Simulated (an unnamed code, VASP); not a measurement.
# One calculation of ZrF2, two programs

```
Zr F
1.0
     3.20136    0.00000    0.00000
    -1.60068    2.77246    0.00000
     0.00000    0.00000    5.42397
Zr F
1 2
Direct
  0.33333 0.66667 0.19556
  0.00000 0.00000 0.94897
  0.33333 0.66667 0.54464
```

Alike in both runs: functional PBE; dispersion D3(BJ); k mesh 12 × 12 × 8; occupations gaussian, width 0.02 eV; no spin polarisation.

The unnamed code relaxed the structure, and its values are those at the end. VASP's run is a single point on that final structure, the one shown.

|  | VASP | unnamed code |
| --- | --- | --- |
| version | VASP 6.6.1 | unnamed code |
| potentials or method | VASP PAW PBE potentials, release 64 (Zr_sv, F), cutoff 520 eV | scalar-relativistic, plane waves, PAW |
| valence electrons in the cell | 26 | 26 |

```tsv
	VASP	unnamed code	unnamed code less VASP
gap on the k mesh at the Fermi level (eV)	0.33	0.33	0.000
least direct gap on the mesh (eV)	0.81	0.81	-0.002
pressure (GPa)	0.2	0.0	-0.24
rms of the force components (eV/Å)	0.075	0.001	-0.0740
```

Cost of the runs:

- unnamed code: 52 s of wall time on 1 thread of an Arm Neoverse V1, started by `dft run input.yaml --threads 1 --pin off --max-ram 2048MiB --backend cpu --events-out ev --progress --plain --runs-dir out`.

Each run was timed once on a host shared with other jobs, which can slow it. The unnamed code's time covers its whole relaxation, of 4 steps. The unnamed code was a development build. These times show the scale of the cost.
